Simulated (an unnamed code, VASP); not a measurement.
## One calculation of MnMo3S8, two programs

Contents of INCAR:

```
PREC = Accurate
ENCUT = 520
EDIFF = 1E-6
ISMEAR = 0
SIGMA = 0.05
LREAL = Auto
LASPH = T
NELM = 100
ALGO = Normal
ISIF = 2
LWAVE = F
LCHARG = F
GGA = PS
NBANDS = 121
```

The input KPOINTS:

```
regular mesh
0
Gamma
  3 3 2
```

Contents of POSCAR:

```
MnMo3S8
1.0
    6.3379961000      0.0000000000      0.0000000000
   -3.1689980000      5.4888656000      0.0000000000
    0.0000000000      0.0000000000     12.3240000000
Mn Mo S
2 6 16
Direct
    0.1652037291      0.3347962709      0.2500000000
    0.3347962709      0.1652037291      0.7500000000
    0.1682928667      0.8357149796      0.2500000000
    0.6642850204      0.3317071333      0.2500000000
    0.6640239175      0.8359760825      0.2500000000
    0.3317071333      0.6642850204      0.7500000000
    0.8357149796      0.1682928667      0.7500000000
    0.8359760825      0.6640239175      0.7500000000
    0.1663035218      0.3336964782      0.6241904734
    0.1663256106      0.8289341983      0.6239526715
    0.6710658017      0.3336743894      0.6239526715
    0.6678440982      0.8321559018      0.6252818046
    0.3336964782      0.1663035218      0.1241904734
    0.3336743894      0.6710658017      0.1239526715
    0.8289341983      0.1663256106      0.1239526715
    0.8321559018      0.6678440982      0.1252818046
    0.1663035218      0.3336964782      0.8758095266
    0.1663256106      0.8289341983      0.8760473285
    0.6710658017      0.3336743894      0.8760473285
    0.6678440982      0.8321559018      0.8747181954
    0.3336964782      0.1663035218      0.3758095266
    0.3336743894      0.6710658017      0.3760473285
    0.8289341983      0.1663256106      0.3760473285
    0.8321559018      0.6678440982      0.3747181954
```

Input for the unnamed code:

```yaml
crystal:
  lattice:
    - [6.3379961, 0.0, 0.0]
    - [-3.168998, 5.4888656, 0.0]
    - [0.0, 0.0, 12.324]
  atoms:
    - { symbol: Mn, position: [0.1652037291, 0.3347962709, 0.25] }
    - { symbol: Mo, position: [0.1682928667, 0.8357149796, 0.25] }
    - { symbol: Mo, position: [0.6642850204, 0.3317071333, 0.25] }
    - { symbol: Mo, position: [0.6640239175, 0.8359760825, 0.25] }
    - { symbol: Mn, position: [0.3347962709, 0.1652037291, 0.75] }
    - { symbol: Mo, position: [0.3317071333, 0.6642850204, 0.75] }
    - { symbol: Mo, position: [0.8357149796, 0.1682928667, 0.75] }
    - { symbol: Mo, position: [0.8359760825, 0.6640239175, 0.75] }
    - { symbol: S, position: [0.1663035218, 0.3336964782, 0.6241904734] }
    - { symbol: S, position: [0.1663256106, 0.8289341983, 0.6239526715] }
    - { symbol: S, position: [0.6710658017, 0.3336743894, 0.6239526715] }
    - { symbol: S, position: [0.6678440982, 0.8321559018, 0.6252818046] }
    - { symbol: S, position: [0.3336964782, 0.1663035218, 0.1241904734] }
    - { symbol: S, position: [0.3336743894, 0.6710658017, 0.1239526715] }
    - { symbol: S, position: [0.8289341983, 0.1663256106, 0.1239526715] }
    - { symbol: S, position: [0.8321559018, 0.6678440982, 0.1252818046] }
    - { symbol: S, position: [0.1663035218, 0.3336964782, 0.8758095266] }
    - { symbol: S, position: [0.1663256106, 0.8289341983, 0.8760473285] }
    - { symbol: S, position: [0.6710658017, 0.3336743894, 0.8760473285] }
    - { symbol: S, position: [0.6678440982, 0.8321559018, 0.8747181954] }
    - { symbol: S, position: [0.3336964782, 0.1663035218, 0.3758095266] }
    - { symbol: S, position: [0.3336743894, 0.6710658017, 0.3760473285] }
    - { symbol: S, position: [0.8289341983, 0.1663256106, 0.3760473285] }
    - { symbol: S, position: [0.8321559018, 0.6678440982, 0.3747181954] }
basis:
  ecutwfc: 420
  ecutrho_ratio: 4
kpoints:
  mp_grid: { grid: [3, 3, 2] }
hamiltonian:
  xc: pbesol
scf:
  occupations: { method: gaussian, width: 0.05 }
  lower_state_search: "off"
  max_iter: 150
output:
  forces: true
  stress: true
  eigenvalues: true
  populations: true
  hubbard: { sites: [{ site: 0, l: d }, { site: 4, l: d }] }
```

Alike in both runs: task single point; functional PBEsol; k mesh 3 × 3 × 2; occupations gaussian, width 0.05 eV; no spin polarisation.

```csv
,VASP,unnamed code
version,VASP 6.6.1,unnamed code
potentials or method,"VASP PAW PBE potentials, release 64 (Mn_pv, Mo_sv, S)","scalar-relativistic, plane waves, PAW"
plane-wave cutoff (eV),520,420
valence electrons in the cell,206,210
```

VASP gave:

| Quantity | Value |
| --- | --- |
| gap on the k mesh at the Fermi level (eV) | none |
| pressure (GPa) | -5.0 |
| rms of the force components (eV/Å) | 0.451 |

Estimate the unnamed code's values.

gap on the k mesh at the Fermi level (eV): none; pressure (GPa): -5.0; rms of the force components (eV/Å): 0.455.

VASP's potentials were made for PBE, not for PBEsol. A gap of «none» marks a metal or a gap that the smearing closes. With one functional, cell and mesh, what is left measures potentials, basis and numerics. VASP's potentials hold 206 valence electrons a cell and the unnamed code's 210, so a difference there can come from the potentials and not from the codes.

The k mesh is coarse, so the values compare programs but aren't converged.

Time and hardware:

- unnamed code: 5.8 s of wall time on 8 threads of an Intel Xeon Platinum 8259CL (Skylake/Cascade Lake), started by `dft run input.yaml --threads 8 --pin off --max-ram 20480MiB --backend cpu --events-out ev --progress --plain --runs-dir out`.

Each run was timed once on a host shared with other jobs, which can slow it. A time includes anything else that the run computed. The unnamed code was a development build. These times show the scale of the cost.
